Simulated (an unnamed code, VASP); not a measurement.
Ti2AlC in VASP and in the unnamed code

Contents of INCAR:

```
PREC = Accurate
ENCUT = 600
EDIFF = 1E-6
ISMEAR = 1
SIGMA = 0.1
LREAL = F
LASPH = T
NELM = 80
ALGO = Normal
ISIF = 3
LWAVE = F
LCHARG = F
GGA = PS
IVDW = 12
IBRION = 2
NSW = 80
EDIFFG = -0.03
```

KPOINTS

```
Automatic mesh
0
Gamma
  10 10 2
```

POSCAR

```
Ti2AlC
1.0
    3.0574480000      0.0000000000      0.0000000000
   -1.5287240000      2.6478276387      0.0000000000
    0.0000000000      0.0000000000     13.6859800000
Ti Al C
4 2 2
Direct
    0.3333330000      0.6666670000      0.0840130000
    0.6666670000      0.3333330000      0.5840130000
    0.6666670000      0.3333330000      0.9159870000
    0.3333330000      0.6666670000      0.4159870000
    0.3333330000      0.6666670000      0.7500000000
    0.6666670000      0.3333330000      0.2500000000
    0.0000000000      0.0000000000      0.0000000000
    0.0000000000      0.0000000000      0.5000000000
```

Input for the unnamed code:

```yaml
crystal:
  lattice:
    - [3.057448, 0.0, 0.0]
    - [-1.5287239999999993, 2.6478276387499244, 0.0]
    - [0.0, 0.0, 13.68598]
  atoms:
    - { symbol: Ti, position: [0.33333299999999993, 0.666667, 0.084013] }
    - { symbol: Ti, position: [0.6666669999999999, 0.333333, 0.584013] }
    - { symbol: Ti, position: [0.6666669999999999, 0.333333, 0.9159869999999999] }
    - { symbol: Ti, position: [0.33333299999999993, 0.666667, 0.415987] }
    - { symbol: Al, position: [0.33333299999999993, 0.666667, 0.75] }
    - { symbol: Al, position: [0.6666669999999999, 0.333333, 0.25] }
    - { symbol: C, position: [0.0, 0.0, 0.0] }
    - { symbol: C, position: [0.0, 0.0, 0.5] }
basis:
  ecutwfc: 600.0
kpoints:
  mp_grid:
    grid: [10, 10, 2]
hamiltonian:
  xc: pbesol
  dispersion: d3bj
scf:
  convergence:
    dr2_threshold: 1.0e-08
  occupations:
    method: cold
    width: 0.1
relax:
  f_tol: 0.03
  cell: {}
```

Alike in both runs: task relaxation of cell and atoms; functional PBEsol; dispersion D3(BJ); k mesh 10 × 10 × 2; no spin polarisation.

|  | VASP | unnamed code |
| --- | --- | --- |
| version | VASP 6.6.1 | unnamed code |
| potentials or method | VASP PAW PBE potentials, release 64 (Ti_sv, Al, C), cutoff 600 eV | plane waves, PAW |
| occupations | methfessel-paxton of order 1, width 0.1 eV | cold, width 0.1 eV |
| valence electrons in the cell | 62 | 62 |

```tsv
	VASP	unnamed code	unnamed code less VASP
relaxed volume (Å³/atom)	13.16	13.15	-0.007
relaxed length of the cell vector where the two differ most in proportion (Å)	13.490	13.468	-0.0217
```

VASP's potentials were made for PBE, not for PBEsol. The unnamed code's warnings: stress scf threshold loose, structure snapped to symmetry.
